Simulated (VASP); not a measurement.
## I: relaxation of cell and atoms with revPBE

Crystal: I.

```xyz
1
Lattice="2.5383 -3.7066 0.0000 2.5383 3.7066 0.0000 -1.6209 0.0000 2.3811" Properties=species:S:1:pos:R:3 pbc="T T T"
I     1.7279    0.0000    1.1905
```

* Program: VASP 6.6.1
* Task: relaxation of cell and atoms
* Functional: revPBE
* Potentials or basis: VASP PAW PBE potentials, release 64 (I)
* Cutoff: 600 eV
* k mesh: 7 × 7 × 11
* Occupations: fermi-dirac, width 0.05 eV
* Spin: no spin polarisation
* Dipole correction: no
* Further INCAR settings: ALGO = Normal; EDIFF = 1e-07; IBRION = 2; EDIFFG = -0.005; NSW = 80; ISIF = 3

```
Relaxed volume                        : 95.00 Å³/atom
Relaxed cell                          : a = 6.483 Å, b = 6.483 Å, c = 2.929 Å, α = 103.34°, β = 103.34°, γ = 119.70°
Space group after relaxing (to 0.1 Å) : Immm (No. 71)
Energy gained by relaxing             : 104.4 meV/atom
Ionic steps                           : 20
Pressure after relaxing               : 0.0 GPa
Band gap on the k mesh                : zero (an odd number of electrons rules out a gap without spin polarisation)
```

The path:
```
step  energy change (eV)  largest force (eV/Å)  pressure (GPa)  volume (Å³)
   1              0.0000                0.0000            2.01        44.81
   2             -0.0170                0.0000           -0.01        48.54
   3             -0.0181                0.0000            0.34        47.70
   4             -0.0361                0.0000            0.29        49.90
   5             -0.0718                0.0000            0.42        56.74
   6             -0.0832                0.0000            1.05        71.41
   7             -0.0889                0.0000            0.86        73.49
   8             -0.1003                0.0000            0.36        79.96
   9             -0.1010                0.0000           -0.30        93.90
  10             -0.1039                0.0000           -0.05        87.54
  11             -0.1039                0.0000           -0.03        87.01
  12             -0.1039                0.0000           -0.02        87.28
  13             -0.1041                0.0000           -0.01        88.10
  14             -0.1042                0.0000            0.02        89.73
  15             -0.1042                0.0000            0.08        93.05
  16             -0.1043                0.0000            0.05        91.24
  17             -0.1043                0.0000            0.04        91.84
  18             -0.1044                0.0000            0.01        93.67
  19             -0.1044                0.0000           -0.03        97.38
  20             -0.1044                0.0000            0.00        95.00
```

Final structure:
```
I
1.0
     3.22926   -5.60634    0.41879
     3.22926    5.60634    0.41879
    -1.66944    0.00000    2.40706
I
1
Direct
  0.50000 0.50000 0.50000
```

Levels at points of the mesh, in eV from the Fermi level:
```csv
k point,band 1,band 2,band 3,band 4,band 5,band 6,band 7
"(0.00, 0.00, 0.00)",-12.92,-2.08,-2.04,3.83,4.41,6.84,7.37
```

Run time: 26 min on 1 thread of Oxide Virtual Turin-like Processor, with other jobs on the host, peak memory 0.2 GiB.

Caveat: the volume moved by over 15 % at a fixed basis, so the end points are rough; the PAW data sets were made with another functional, which shifts forces and pressure a little; spin-orbit coupling is left out, which moves the levels of the heavy elements; an odd number of electrons without spin polarisation forces a metal; a magnetic or distorted state may lie lower.
